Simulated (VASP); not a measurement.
# Ge (P6_3/mmc) in VASP: a series of runs

Runs on Ge. Level: PBE+D3(BJ). Tasks: single point, relaxation of cell and atoms.

All numbers are computed with VASP 6.6.1; they aren't measurements. Logs are shortened: lines on timing, memory, paths and dates and some standing lists are left out, and cuts for length are marked.

## (1) The cell of the first run

Symmetry: P6_3/mmc, No. 194, hexagonal system. The conventional cell has a = 3.098 Å, b = 3.098 Å, c = 10.237 Å, α = 90.00°, β = 90.00°, γ = 120.00°. Ge (site symmetry -3m) has 12 Ge at 3.10 to 3.12 Å within 4.1 Å. Ge (site symmetry -6m2) has 12 Ge at 3.10 to 3.12 Å within 4.1 Å.

This isn't the form of Ge at room conditions, which is diamond.

## (2) Single point, PBE+D3(BJ)

The input, INCAR:

```
SYSTEM = Ge
PREC = Accurate
ENCUT = 500
EDIFF = 1E-6
ISMEAR = 0
SIGMA = 0.1
LREAL = .FALSE.
LASPH = .TRUE.
NELM = 120
ALGO = Normal
ISIF = 2
LWAVE = .FALSE.
LCHARG = .FALSE.
GGA = PE
IVDW = 12
NBANDS = 36
GGA_COMPAT = .FALSE.
```

The input, KPOINTS:

```
regular mesh
0
G
  18 18 4
  0 0 0
```

The input, POSCAR:

```
Ge
1.0
    3.0979493806      0.0000000000      0.0000000000
   -1.5489746903      2.6829028632      0.0000000000
    0.0000000000      0.0000000000     10.2372895409
Ge
4
Direct
    0.0000000000      0.0000000000      0.0000000000
    0.3333333333      0.6666666667      0.2500000000
    0.0000000000      0.0000000000      0.5000000000
    0.6666666667      0.3333333333      0.7500000000
```

Potentials or basis: VASP PAW PBE potentials, release 64 (Ge_d).

The run is started by

```bash
cat potpaw_PBE.64/Ge_d/POTCAR > POTCAR
mpirun -np 1 vasp_std > vasp.out
```

OUTCAR:

```text
SYSTEM = Ge
   PREC = Accurate
   ENCUT = 500
   EDIFF = 1E-6
   ISMEAR = 0
   LREAL = .FALSE.
   LASPH = .TRUE.
   NELM = 120
   ISIF = 2
   GGA = PE
   IVDW = 12
 IVDW          = 12

 ion  position               nearest neighbor table
   1  0.000  0.000  0.000-
   2  0.333  0.667  0.250-
   3  0.000  0.000  0.500-
   4  0.667  0.333  0.750-

  LATTYP: Found a hexagonal cell.
 ALAT       =     3.0979493806
 C/A-ratio  =     3.3045373837

  Lattice vectors:

 A1 = (   3.0979493806,   0.0000000000,   0.0000000000)
 A2 = (  -1.5489746903,   2.6829028632,   0.0000000000)
 A3 = (   0.0000000000,   0.0000000000,  10.2372895409)

Analysis of symmetry for initial positions (statically):
=====================================================================
 Subroutine PRICEL returns:
 Original cell was already a primitive cell.

 Routine SETGRP: Setting up the symmetry group for a
 hexagonal supercell.

 Subroutine GETGRP returns: Found 24 space group operations
 (whereof 12 operations were pure point group operations)
 out of a pool of 24 trial point group operations.

The static configuration has the point symmetry D_3d.
 The point group associated with its full space group is D_6h.

Analysis of symmetry for dynamics (positions and initial velocities):
=====================================================================
 Subroutine PRICEL returns:
 Original cell was already a primitive cell.

 Routine SETGRP: Setting up the symmetry group for a
 hexagonal supercell.

 Subroutine GETGRP returns: Found 24 space group operations
 (whereof 12 operations were pure point group operations)
 out of a pool of 24 trial point group operations.

The dynamic configuration has the point symmetry D_3d.
 The point group associated with its full space group is D_6h.

 Subroutine INISYM returns: Found 24 space group operations
 (whereof 12 operations are pure point group operations),
 and found     1 'primitive' translations

----------------------------------------------------------------------------------------

                                     Primitive cell

  volume of cell :      85.0872

  direct lattice vectors                    reciprocal lattice vectors
     3.097949381  0.000000000  0.000000000     0.322794170  0.186365301  0.000000000
    -1.548974690  2.682902863  0.000000000     0.000000000  0.372730602  0.000000000
     0.000000000  0.000000000 10.237289541     0.000000000  0.000000000  0.097682106

  length of vectors
     3.097949381  3.097949381 10.237289541     0.372730602  0.372730602  0.097682106

  position of ions in fractional coordinates (direct lattice)
     0.000000000  0.000000000  0.000000000
     0.333333333  0.666666667  0.250000000
     0.000000000  0.000000000  0.500000000
     0.666666667  0.333333333  0.750000000

  ion indices of the primitive-cell ions
   primitive index   ion index
                 1           1
                 2           2
                 3           3
                 4           4

----------------------------------------------------------------------------------------

 KPOINTS: regular mesh

Automatic generation of k-mesh.
 Grid dimensions read from file:
 generate k-points for:   18   18    4

 Generating k-lattice:

  Cartesian coordinates                     Fractional coordinates (reciprocal lattice)
     0.017933009  0.010353628  0.000000000     0.055555556  0.000000000  0.000000000
     0.000000000  0.020707256  0.000000000     0.000000000  0.055555556  0.000000000
     0.000000000  0.000000000  0.024420526     0.000000000  0.000000000  0.250000000

  Length of vectors
     0.020707256  0.020707256  0.024420526

  Shift w.r.t. Gamma in fractional coordinates (k-lattice)
     0.000000000  0.000000000  0.000000000

 Subroutine IBZKPT returns following result:
 ===========================================

 Found    111 irreducible k-points:

 Following reciprocal coordinates:
            Coordinates               Weight
  0.000000  0.000000  0.000000      1.000000
  0.055556  0.000000  0.000000      6.000000
  0.111111  0.000000  0.000000      6.000000
  0.166667 -0.000000  0.000000      6.000000
  0.222222 -0.000000  0.000000      6.000000
  0.277778 -0.000000  0.000000      6.000000
[... 16 lines left out ...]
  0.333333  0.111111  0.000000     12.000000
  0.388889  0.111111  0.000000     12.000000
 [... further k-points ...]
   k-points           NKPTS =    111   k-points in BZ     NKDIM =    111   number of bands    NBANDS=     36
   number of dos      NEDOS =    301   number of ions     NIONS =      4
   total plane-waves  NPLWV =  46080
   dimension x,y,z NGX =    24 NGY =   24 NGZ =   80
   dimension x,y,z NGXF=    48 NGYF=   48 NGZF=  160
   ions per type =               4
   NGX,Y,Z   is equivalent  to a cutoff of  12.88, 12.88, 12.99 a.u.
   NGXF,Y,Z  is equivalent  to a cutoff of  25.76, 25.76, 25.98 a.u.
 SYSTEM =  Ge
   PREC   = accura    normal or accurate (medium, high low for compatibility)
   ISTART =      0    job   : 0-new  1-cont  2-samecut
   ICHARG =      2    charge: 1-file 2-atom 10-const
   ISPIN  =      1    spin polarized calculation?
   LNONCOLLINEAR =      F non collinear calculations
   LSORBIT =      F    spin-orbit coupling
   LASPH  =      T    aspherical Exc in radial PAW
   ENCUT  =  500.0 eV  36.75 Ry    6.06 a.u.   5.65  5.65 18.66*2*pi/ulx,y,z
   NELM   =    120;   NELMIN=  2; NELMDL= -5     # of ELM steps
   EDIFF  = 0.1E-05   stopping-criterion for ELM
   LREAL  =      F    real-space projection
   EDIFFG = 0.1E-04   stopping-criterion for IOM
   NSW    =      0    number of steps for IOM
   IBRION =     -1    ionic relax: 0-MD 1-quasi-New 2-CG
   NFREE  =      0    steps in history (QN), initial steepest desc. (CG)
   ISIF   =      2    stress and relaxation
   ISYM   =      2    0-nonsym 1-usesym 2-fastsym
   POTIM  = 0.5000    time-step for ionic-motion
   TEBEG  =    0.0;   TEEND  =   0.0 temperature during run
   PSTRESS=    0.0 pullay stress
   NELECT =      56.0000    total number of electrons
   NUPDOWN=      -1.0000    fix difference up-down
   EMIN   =  10.00;   EMAX   =-10.00  energy-range for DOS
   EFERMI =   0.00;   METHOD = LEGACY
   ISMEAR =     0;   SIGMA  =   0.10  broadening in eV -4-tet -1-fermi 0-gaus
   EFERMI_NEDOS =   21; number of points for ismear=-14 and -15
   IALGO  =     38    algorithm
   IMIX   =      4    mixing-type and parameters
     AMIX     =   0.40;   BMIX     =  1.00
     AMIX_MAG =   1.60;   BMIX_MAG =  1.00
  volume/ion in A,a.u.               =      21.27       143.55
  Fermi-wavevector in a.u.,A,eV,Ry     =   1.424020  2.691008 27.590342  2.027833
  Thomas-Fermi vector in A             =   2.544556
   LORBIT       =      0    0 simple, 1 ext, 2 COOP (PROOUT), +10 PAW based schemes
   GGA     = PE    functional components
   LHFCALC =     F    Hartree Fock is set to
   AEXX    =    0.0000 exact exchange contribution
   IVDW    =    12    specifies the selected vdW correction
   LEPSILON=     F    determine dielectric tensor
   LRPA    =     F    only Hartree local field effects (RPA)
 non-spin polarized calculation
 Gauss-broadening in eV      SIGMA  =   0.10
  energy-cutoff  :      500.00
  volume of cell :       85.09
 maximum number of plane-waves:      2186
 NGX is ok and might be reduce to    24
   NGX = 11   NGY = 11   NGZ = 37

 number of electron      55.9999947 magnetization

 Free energy of the ion-electron system (eV)
  ---------------------------------------------------
  ext. energy  EPLUGINS =         0.00000000
  ---------------------------------------------------
  free energy    TOTEN  =       -16.64672287 eV

  energy without entropy =      -16.63617601  energy(sigma->0) =      -16.64144944

 E-fermi :   5.5963     XC(G=0): -10.7107

 val. band max:        5.5942245647   @ k =   0.3333   0.1667   0.2500
 cond. band min:       5.6063833810   @ k =   0.3333   0.2778   0.0000
 fundamental gap:      0.0121588163
 Fermi energy:         5.5963355861

 k-point     1 :       0.0000    0.0000    0.0000
  band No.  band energies     occupation
      1     -19.1446      2.00000
      2     -19.1431      2.00000
      3     -19.1429      2.00000
      4     -19.1429      2.00000
      5     -19.1423      2.00000
      6     -19.1420      2.00000
[... 28 lines left out ...]
     35      13.4467      0.00000
     36      13.4467      0.00000

 k-point     2 :       0.0556    0.0000    0.0000
  band No.  band energies     occupation
      1     -19.1445      2.00000
      2     -19.1437      2.00000
      3     -19.1435      2.00000
      4     -19.1425      2.00000
      5     -19.1415      2.00000
      6     -19.1414      2.00000
[... 28 lines left out ...]
     35      13.2535      0.00000
     36      13.4879      0.00000

 k-point     3 :       0.1111    0.0000    0.0000
  band No.  band energies     occupation
      1     -19.1481      2.00000
      2     -19.1454      2.00000
      3     -19.1444      2.00000
      4     -19.1418      2.00000
      5     -19.1392      2.00000
      6     -19.1373      2.00000
[... 28 lines left out ...]
     35      13.0662      0.00000
     36      13.4612      0.00000

 k-point     4 :       0.1667   -0.0000    0.0000
  band No.  band energies     occupation
      1     -19.1533      2.00000
      2     -19.1483      2.00000
      3     -19.1470      2.00000
      4     -19.1395      2.00000
      5     -19.1369      2.00000
      6     -19.1353      2.00000
[... 28 lines left out ...]
     35      12.6704      0.00000
     36      13.2347      0.00000

 k-point     5 :       0.2222   -0.0000    0.0000
  band No.  band energies     occupation
      1     -19.1591      2.00000
      2     -19.1518      2.00000
      3     -19.1500      2.00000
      4     -19.1386      2.00000
      5     -19.1369      2.00000
      6     -19.1354      2.00000
[... 655 lines left out ...]
 k-point    22 :       0.2778    0.1111    0.0000
  band No.  band energies     occupation
      1     -19.1632      2.00000
      2     -19.1550      2.00000
      3     -19.1499      2.00000
      4     -19.1435      2.00000
      5     -19.1396      2.00000
      6     -19.1356      2.00000
[... 28 lines left out ...]
     35      10.4106      0.00000
     36      10.6832      0.00000

 k-point    23 :       0.3333    0.1111    0.0000
  band No.  band energies     occupation
      1     -19.1669      2.00000
      2     -19.1583      2.00000
      3     -19.1510      2.00000
      4     -19.1460      2.00000
      5     -19.1414      2.00000
      6     -19.1383      2.00000
[... 28 lines left out ...]
     35      10.0011      0.00000
     36      10.3935      0.00000

 k-point    24 :       0.3889    0.1111    0.0000
  band No.  band energies     occupation
      1     -19.1693      2.00000
      2     -19.1605      2.00000
      3     -19.1512      2.00000
      4     -19.1478      2.00000
      5     -19.1439      2.00000
      6     -19.1405      2.00000
[... 28 lines left out ...]
     35      10.1694      0.00000
     36      10.2159      0.00000

 [... further k-points ...]

------------------------ aborting loop because EDIFF is reached ----------------------------------------

 Edisp (eV)   -1.53229

 E8    (eV) :    -0.6765

  FORCE on cell =-STRESS in cart. coord.  units (eV):
  Direction    XX          YY          ZZ          XY          YZ          ZX
  --------------------------------------------------------------------------------------
  -------------------------------------------------------------------------------------
  Total      -0.18216    -0.18216    -0.18591     0.00000     0.00000     0.00000
  in kB      -3.43007    -3.43007    -3.50073     0.00000     0.00000     0.00000
  external pressure =       -3.45 kB  Pullay stress =        0.00 kB

 VOLUME and BASIS-vectors are now :
 -----------------------------------------------------------------------------
  energy-cutoff  :      500.00
  volume of cell :       85.09
      direct lattice vectors                 reciprocal lattice vectors
     3.097949381  0.000000000  0.000000000     0.322794170  0.186365301  0.000000000
    -1.548974690  2.682902863  0.000000000     0.000000000  0.372730602  0.000000000
     0.000000000  0.000000000 10.237289541     0.000000000  0.000000000  0.097682106

 POSITION                                       TOTAL-FORCE (eV/Angst)
 -----------------------------------------------------------------------------------
      0.00000      0.00000      0.00000         0.000000     -0.000000     -0.000000
     -0.00000      1.78860      2.55932         0.000000     -0.000000     -0.000000
      0.00000      0.00000      5.11864         0.000000     -0.000000     -0.000000
      1.54897      0.89430      7.67797        -0.000000      0.000000      0.000000
 -----------------------------------------------------------------------------------
    total drift:                               -0.000000      0.000000     -0.000000

  FREE ENERGIE OF THE ION-ELECTRON SYSTEM (eV)
  ---------------------------------------------------
  free  energy   TOTEN  =       -18.1790170711 eV

  energy  without entropy=      -18.1684702111  energy(sigma->0) =      -18.17374364
```

It took 3.8 min on 1 thread of Intel Xeon Platinum 8259CL at 2.50GHz (Skylake/Cascade Lake), shared host; peak memory 0.35 GiB.

What came out:

* Free energy: -18.1790 eV
* Pressure: -0.3 GPa
* Band gap on the k mesh: zero (bands 28 and 29 overlap by 8.81 eV)
* Dispersion energy per atom: -0.383 eV

(Continued in part 2 of 2.)
